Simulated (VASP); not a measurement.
# Si6C (P4mm) in VASP: single point with PBE

Aim: the single point of Si6C with PBE.

Everything below comes from runs of VASP 6.6.1. Logs are shortened: lines on timing, memory, paths and dates and some standing lists are left out, and cuts for length are marked.

### 1 The cell of the first run

Symmetry: P4mm, No. 99, tetragonal system. The conventional cell has a = 6.613 Å, b = 6.613 Å, c = 3.666 Å, α = 90.00°, β = 90.00°, γ = 90.00°. Si (site symmetry m) has 1 C at 1.85 Å and 2 Si at 2.34 Å within 2.4 Å. Si (site symmetry 2mm) has 4 Si at 2.34 Å within 3.1 Å. C (site symmetry 4mm) has 4 Si at 1.85 Å within 2.4 Å.

The cell was generated, and may not be a known phase.

### 2 Single point, PBE

File INCAR:

```
ALGO = Normal
EDIFF = 1E-6
ENCUT = 600
GGA = PE
GGA_COMPAT = False
ISIF = 2
ISMEAR = 0
LASPH = True
LCHARG = True
LELF = True
LREAL = False
LVHAR = True
LWAVE = False
NBANDS = 23
NELM = 120
PREC = Accurate
SIGMA = 0.2
```

File KPOINTS:

```
k-points
0
Gamma
  3 3 5
```

File POSCAR:

```
Si6C
1.0
    6.6130241960      0.0000000000      0.0000000000
    0.0000000000      6.6130241960      0.0000000000
    0.0000000000      0.0000000000      3.6664736979
Si C
6 1
Direct
    0.2208673150      0.5000000000      0.8540400903
    0.7791326850      0.5000000000      0.8540400903
    0.5000000000      0.2208673150      0.8540400903
    0.5000000000      0.7791326850      0.8540400903
    0.5000000000      0.0000000000      0.3543138565
    0.0000000000      0.5000000000      0.3543138565
    0.5000000000      0.5000000000      0.8514159658
```

Potentials or basis: VASP PAW PBE potentials, release 64 (Si, C).

The run is started by

```
cat potpaw_PBE.64/Si/POTCAR potpaw_PBE.64/C/POTCAR > POTCAR
mpirun -np 1 vasp_std > vasp.out
```

OUTCAR:

```text
EDIFF = 1E-6
   ENCUT = 600
   GGA = PE
   ISIF = 2
   ISMEAR = 0
   LASPH = True
   LREAL = False
   NELM = 120
   PREC = Accurate

 ion  position               nearest neighbor table
   1  0.221  0.500  0.854-   7 1.85   6 2.34   6 2.34   3 2.61   4 2.61   2 2.92
   2  0.779  0.500  0.854-   7 1.85   6 2.34   6 2.34   3 2.61   4 2.61   1 2.92
   3  0.500  0.221  0.854-   7 1.85   5 2.34   5 2.34   1 2.61   2 2.61   4 2.92
   4  0.500  0.779  0.854-   7 1.85   5 2.34   5 2.34   1 2.61   2 2.61   3 2.92
   5  0.500  0.000  0.354-   3 2.34   4 2.34   3 2.34   4 2.34
   6  0.000  0.500  0.354-   1 2.34   2 2.34   1 2.34   2 2.34
   7  0.500  0.500  0.851-   1 1.85   2 1.85   3 1.85   4 1.85

  LATTYP: Found a simple tetragonal cell.
 ALAT       =     6.6130241960
 C/A-ratio  =     0.5544322218

  Lattice vectors:

 A1 = (   6.6130241960,   0.0000000000,   0.0000000000)
 A2 = (   0.0000000000,   6.6130241960,   0.0000000000)
 A3 = (   0.0000000000,   0.0000000000,   3.6664736979)

Analysis of symmetry for initial positions (statically):
=====================================================================
 Subroutine PRICEL returns:
 Original cell was already a primitive cell.

 Routine SETGRP: Setting up the symmetry group for a
 simple tetragonal supercell.

 Subroutine GETGRP returns: Found  8 space group operations
 (whereof  8 operations were pure point group operations)
 out of a pool of 16 trial point group operations.

The static configuration has the point symmetry C_4v.

Analysis of symmetry for dynamics (positions and initial velocities):
=====================================================================
 Subroutine PRICEL returns:
 Original cell was already a primitive cell.

 Routine SETGRP: Setting up the symmetry group for a
 simple tetragonal supercell.

 Subroutine GETGRP returns: Found  8 space group operations
 (whereof  8 operations were pure point group operations)
 out of a pool of 16 trial point group operations.

The dynamic configuration has the point symmetry C_4v.

 Subroutine INISYM returns: Found  8 space group operations
 (whereof  8 operations are pure point group operations),
 and found     1 'primitive' translations

----------------------------------------------------------------------------------------

                                     Primitive cell

  volume of cell :     160.3426

  direct lattice vectors                    reciprocal lattice vectors
     6.613024196  0.000000000  0.000000000     0.151216746  0.000000000  0.000000000
     0.000000000  6.613024196  0.000000000     0.000000000  0.151216746  0.000000000
     0.000000000  0.000000000  3.666473698     0.000000000  0.000000000  0.272741627

  length of vectors
     6.613024196  6.613024196  3.666473698     0.151216746  0.151216746  0.272741627

  position of ions in fractional coordinates (direct lattice)
     0.220867315  0.500000000  0.854040090
     0.779132685  0.500000000  0.854040090
     0.500000000  0.220867315  0.854040090
     0.500000000  0.779132685  0.854040090
     0.500000000  0.000000000  0.354313856
     0.000000000  0.500000000  0.354313856
     0.500000000  0.500000000  0.851415966

  ion indices of the primitive-cell ions
   primitive index   ion index
                 1           1
                 2           2
                 3           3
                 4           4
                 5           5
                 6           6
                 7           7

----------------------------------------------------------------------------------------

 KPOINTS: k-points

Automatic generation of k-mesh.
 Grid dimensions read from file:
 generate k-points for:    3    3    5

 Generating k-lattice:

  Cartesian coordinates                     Fractional coordinates (reciprocal lattice)
     0.050405582  0.000000000  0.000000000     0.333333333  0.000000000  0.000000000
     0.000000000  0.050405582  0.000000000     0.000000000  0.333333333  0.000000000
     0.000000000  0.000000000  0.054548325     0.000000000  0.000000000  0.200000000

  Length of vectors
     0.050405582  0.050405582  0.054548325

  Shift w.r.t. Gamma in fractional coordinates (k-lattice)
     0.000000000  0.000000000  0.000000000

 Subroutine IBZKPT returns following result:
 ===========================================

 Found      9 irreducible k-points:

 Following reciprocal coordinates:
            Coordinates               Weight
  0.000000  0.000000  0.000000      1.000000
  0.333333  0.000000  0.000000      4.000000
  0.333333  0.333333  0.000000      4.000000
  0.000000  0.000000  0.200000      2.000000
  0.333333  0.000000  0.200000      8.000000
  0.333333  0.333333  0.200000      8.000000
  0.000000  0.000000  0.400000      2.000000
  0.333333  0.000000  0.400000      8.000000
  0.333333  0.333333  0.400000      8.000000
   k-points           NKPTS =      9   k-points in BZ     NKDIM =      9   number of bands    NBANDS=     23
   number of dos      NEDOS =    301   number of ions     NIONS =      7
   total plane-waves  NPLWV =  87480
   dimension x,y,z NGX =    54 NGY =   54 NGZ =   30
   dimension x,y,z NGXF=   108 NGYF=  108 NGZF=   60
   ions per type =               6   1
   NGX,Y,Z   is equivalent  to a cutoff of  13.58, 13.58, 13.60 a.u.
   NGXF,Y,Z  is equivalent  to a cutoff of  27.15, 27.15, 27.21 a.u.
 SYSTEM =  unknown system
   PREC   = accura    normal or accurate (medium, high low for compatibility)
   ISTART =      0    job   : 0-new  1-cont  2-samecut
   ICHARG =      2    charge: 1-file 2-atom 10-const
   ISPIN  =      1    spin polarized calculation?
   LNONCOLLINEAR =      F non collinear calculations
   LSORBIT =      F    spin-orbit coupling
   LASPH  =      T    aspherical Exc in radial PAW
   ENCUT  =  600.0 eV  44.10 Ry    6.64 a.u.  13.21 13.21  7.32*2*pi/ulx,y,z
   NELM   =    120;   NELMIN=  2; NELMDL= -5     # of ELM steps
   EDIFF  = 0.1E-05   stopping-criterion for ELM
   LREAL  =      F    real-space projection
   EDIFFG = 0.1E-04   stopping-criterion for IOM
   NSW    =      0    number of steps for IOM
   IBRION =     -1    ionic relax: 0-MD 1-quasi-New 2-CG
   NFREE  =      0    steps in history (QN), initial steepest desc. (CG)
   ISIF   =      2    stress and relaxation
   ISYM   =      2    0-nonsym 1-usesym 2-fastsym
   POTIM  = 0.5000    time-step for ionic-motion
   TEBEG  =    0.0;   TEEND  =   0.0 temperature during run
   PSTRESS=    0.0 pullay stress
   NELECT =      28.0000    total number of electrons
   NUPDOWN=      -1.0000    fix difference up-down
   EMIN   =  10.00;   EMAX   =-10.00  energy-range for DOS
   EFERMI =   0.00;   METHOD = LEGACY
   ISMEAR =     0;   SIGMA  =   0.20  broadening in eV -4-tet -1-fermi 0-gaus
   EFERMI_NEDOS =   21; number of points for ismear=-14 and -15
   IALGO  =     38    algorithm
   IMIX   =      4    mixing-type and parameters
     AMIX     =   0.40;   BMIX     =  1.00
     AMIX_MAG =   1.60;   BMIX_MAG =  1.00
  volume/ion in A,a.u.               =      22.91       154.58
  Fermi-wavevector in a.u.,A,eV,Ry     =   0.915049  1.729193 11.392370  0.837316
  Thomas-Fermi vector in A             =   2.039746
   LORBIT       =      0    0 simple, 1 ext, 2 COOP (PROOUT), +10 PAW based schemes
   GGA     = PE    functional components
   LHFCALC =     F    Hartree Fock is set to
   AEXX    =    0.0000 exact exchange contribution
   IVDW    =     0    specifies the selected vdW correction
   LEPSILON=     F    determine dielectric tensor
   LRPA    =     F    only Hartree local field effects (RPA)
 non-spin polarized calculation
 Gauss-broadening in eV      SIGMA  =   0.20
  energy-cutoff  :      600.00
  volume of cell :      160.34
 maximum number of plane-waves:      5367
 NGX is ok and might be reduce to    54

 number of electron      27.9999999 magnetization

 Free energy of the ion-electron system (eV)
  ---------------------------------------------------
  ext. energy  EPLUGINS =         0.00000000
  ---------------------------------------------------
  free energy    TOTEN  =       -35.67954921 eV

  energy without entropy =      -35.57441613  energy(sigma->0) =      -35.62698267

 E-fermi :   3.7336     XC(G=0):  -8.2317

 val. band max:        3.6795878378   @ k =   0.0000   0.0000   0.0000
 cond. band min:       3.7426502658   @ k =   0.3333   0.3333   0.2000
 fundamental gap:      0.0630624280
 Fermi energy:         3.7336021488

 k-point     1 :       0.0000    0.0000    0.0000
  band No.  band energies     occupation
      1     -11.0282      2.00000
      2      -6.9306      2.00000
      3      -6.6621      2.00000
      4      -5.9049      2.00000
      5      -5.9049      2.00000
      6       0.0952      2.00000
[... 15 lines left out ...]
     22       8.0276      0.00000
     23       8.2690      0.00000

 k-point     2 :       0.3333    0.0000    0.0000
  band No.  band energies     occupation
      1     -10.9732      2.00000
      2      -7.6066      2.00000
      3      -6.7898      2.00000
      4      -5.8930      2.00000
      5      -4.3851      2.00000
      6      -1.5188      2.00000
[... 15 lines left out ...]
     22       7.9346      0.00000
     23       9.0654      0.00000

 k-point     3 :       0.3333    0.3333    0.0000
  band No.  band energies     occupation
      1     -10.9159      2.00000
      2      -7.6211      2.00000
      3      -7.5744      2.00000
      4      -4.3892      2.00000
      5      -4.3621      2.00000
      6      -1.5909      2.00000
[... 15 lines left out ...]
     22       7.5556      0.00000
     23       8.7073      0.00000
[... 105 lines left out ...]
 k-point     8 :       0.3333    0.0000    0.4000
  band No.  band energies     occupation
      1     -10.6336      2.00000
      2      -6.2886      2.00000
      3      -5.3195      2.00000
      4      -5.3007      2.00000
      5      -4.2586      2.00000
      6      -3.4745      2.00000
[... 15 lines left out ...]
     22       8.4315      0.00000
     23       8.9894      0.00000

 k-point     9 :       0.3333    0.3333    0.4000
  band No.  band energies     occupation
      1     -10.6043      2.00000
      2      -6.2869      2.00000
      3      -6.2798      2.00000
      4      -4.3226      2.00000
      5      -4.1710      2.00000
      6      -2.8025      2.00000
[... 15 lines left out ...]
     22       8.4794      0.00000
     23       9.0637      0.00000

------------------------ aborting loop because EDIFF is reached ----------------------------------------

  FORCE on cell =-STRESS in cart. coord.  units (eV):
  Direction    XX          YY          ZZ          XY          YZ          ZX
  --------------------------------------------------------------------------------------
  -------------------------------------------------------------------------------------
  Total        0.6383537      0.6383537      0.1543227      0.0000000      0.0000000      0.0000000
  in kB        6.3785674      6.3785674      1.5420258      0.0000000      0.0000000      0.0000000
  external PRESSURE =       4.7663869 kB  Pullay stress =       0.0000000 kB

 VOLUME and BASIS-vectors are now :
 -----------------------------------------------------------------------------
  energy-cutoff  :      600.00
  volume of cell :      160.34
      direct lattice vectors                 reciprocal lattice vectors
     6.613024196  0.000000000  0.000000000     0.151216746  0.000000000  0.000000000
     0.000000000  6.613024196  0.000000000     0.000000000  0.151216746  0.000000000
     0.000000000  0.000000000  3.666473698     0.000000000  0.000000000  0.272741627

 POSITION                                       TOTAL-FORCE (eV/Angst)
 -----------------------------------------------------------------------------------
      1.46060      3.30651      3.13132         0.024725     -0.000000     -0.000859
      5.15242      3.30651      3.13132        -0.024725     -0.000000     -0.000859
      3.30651      1.46060      3.13132        -0.000000      0.024725     -0.000859
      3.30651      5.15242      3.13132         0.000000     -0.024725     -0.000859
      3.30651      0.00000      1.29908         0.000000     -0.000000     -0.004106
      0.00000      3.30651      1.29908         0.000000     -0.000000     -0.004106
      3.30651      3.30651      3.12169         0.000000     -0.000000      0.011646
 -----------------------------------------------------------------------------------
    total drift:                                0.000000      0.000000      0.000055

  FREE ENERGIE OF THE ION-ELECTRON SYSTEM (eV)
  ---------------------------------------------------
  free  energy   TOTEN  =       -35.6795492058 eV

  energy  without entropy=      -35.5744161301  energy(sigma->0) =      -35.62698267
```

Run time: 60 s. Hardware: 1 thread of Intel Xeon 8481C, shared host; peak memory 0.28 GiB.

Results:

```
Free energy            : -35.6795 eV
Pressure               : 0.5 GPa
Largest force          : 0.025 eV/Å
Band gap on the k mesh : zero (bands 14 and 15 overlap by 1.69 eV)
```

Forces on the atoms (eV/Å):
```
Si   0.025  0.000 -0.001
Si  -0.025  0.000 -0.001
Si   0.000  0.025 -0.001
Si   0.000 -0.025 -0.001
Si   0.000  0.000 -0.004
Si   0.000  0.000 -0.004
C    0.000  0.000  0.012
```

Levels at points of the mesh, in eV from the Fermi level:
```tsv
k point	band 10	band 11	band 12	band 13	band 14	band 15	band 16	band 17	band 18	band 19
(0.00, 0.00, 0.00)	-2.26	-2.26	-1.84	-0.91	-0.05	0.81	0.85	1.15	1.15	1.85
```

The gap in the log of VASP goes by the Fermi energy; the results here count the filled bands.